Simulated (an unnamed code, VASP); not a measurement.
## Two plane-wave programs on ZrB2

```xyz
3
Lattice="3.1675 0.0000 0.0000 -1.5838 2.7432 0.0000 0.0000 0.0000 3.5524" Properties=species:S:1:pos:R:3 pbc="T T T"
Zr    0.0000    0.0000    0.0000
B     0.0000    1.8288    1.7762
B     1.5838    0.9144    1.7762
```

Alike in both runs: task single point; functional LDA; k mesh 6 × 6 × 6; occupations gaussian, width 0.1 eV; no spin polarisation.

```csv
,VASP,unnamed code
version,VASP 6.6.1,unnamed code
potentials or method,"VASP PAW LDA potentials, release 64 (Zr_sv, B), cutoff 520 eV","scalar-relativistic, plane waves, PAW"
valence electrons in the cell,18,18
```

```csv
,VASP,unnamed code,unnamed code less VASP
gap on the k mesh at the Fermi level (eV),none,none,-
pressure (GPa),-8.9,-9.3,-0.39
"traceless stress, the component that is largest in VASP (GPa)",-2.09,-2.10,-0.013
```

LDA's correlation is that of Perdew and Zunger in VASP and of Perdew and Wang (1992) in the unnamed code. A gap of «none» marks a metal or a gap that the smearing closes.

The k mesh is coarse, so the values compare programs but aren't converged.

How long it took:

|  | VASP | unnamed code |
| --- | --- | --- |
| wall time | not given | 0.46 s |
| run on | 1 core | 4 threads |
| processor | Intel Xeon Platinum 8559C (Emerald Rapids) | Intel Xeon Platinum 8559C (Emerald Rapids) |
| launch command | `mpirun -np 1 vasp_std > vasp.out` | `dft run input.yaml --threads 4 --pin off --max-ram 10240MiB --backend cpu --events-out ev --progress --plain --runs-dir out` |

Each time is that of a single run on a host shared with other jobs, which can slow it. A run may also have computed things that aren't shown. The unnamed code was a development build. These times show the scale of the cost.
